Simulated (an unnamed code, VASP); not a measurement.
## CuO in VASP and in the unnamed code

```xyz
6
Lattice="4.1609 0.0000 0.0000 0.0000 4.1609 0.0000 0.0000 0.0000 3.8876" Properties=species:S:1:pos:R:3 pbc="T T T"
Cu    2.0805    0.0000    1.9438
Cu    0.0000    2.0805    1.9438
Cu    0.0000    0.0000    0.0000
O     0.0000    0.0000    1.9438
O     2.0805    0.0000    0.0000
O     0.0000    2.0805    0.0000
```

Alike in both runs: task relaxation of cell and atoms; functional r2SCAN; dispersion D3(BJ); k mesh 7 × 7 × 7; occupations fermi-dirac, width 0.05 eV; no spin polarisation.

|  | VASP | unnamed code |
| --- | --- | --- |
| version | VASP 6.6.1 | unnamed code |
| potentials or method | VASP PAW PBE potentials, release 64 (Cu, O) | unnamed-code PAW |
| plane-wave cutoff (eV) | 600 | 500 |
| valence electrons in the cell | 51 | 75 |

```csv
,VASP,unnamed code,unnamed code less VASP
"gap on the k mesh at the Fermi level, each at its own relaxed structure (eV)",none,none,-
relaxed volume (Å³/atom),10.74,10.72,-0.025
relaxed length of the cell vector where the two differ most in proportion (Å),3.863,3.850,-0.0138
```

VASP's potentials were made for PBE, not for r2SCAN. A gap of «none» marks a metal or a gap that the smearing closes. VASP's potentials hold 51 valence electrons a cell and the unnamed code's 75, so a difference there can come from the potentials and not from the codes.

Noted on the unnamed code's run: the plane-wave basis is chosen anew once the cell has moved, so the energies of steps on either side of that aren't comparable.

How long it took:

- unnamed code: 53 s of wall time on 2 threads of an Arm Neoverse V1, started by `dft run input.yaml --threads 2 --pin off --max-ram 5632MiB --backend cpu --events-out ev --progress --plain --runs-dir out`.

Each run was timed once on a shared host, so it is rough. The unnamed code's time covers its whole relaxation, of 6 steps. The unnamed code was a development build. These times show the scale of the cost.
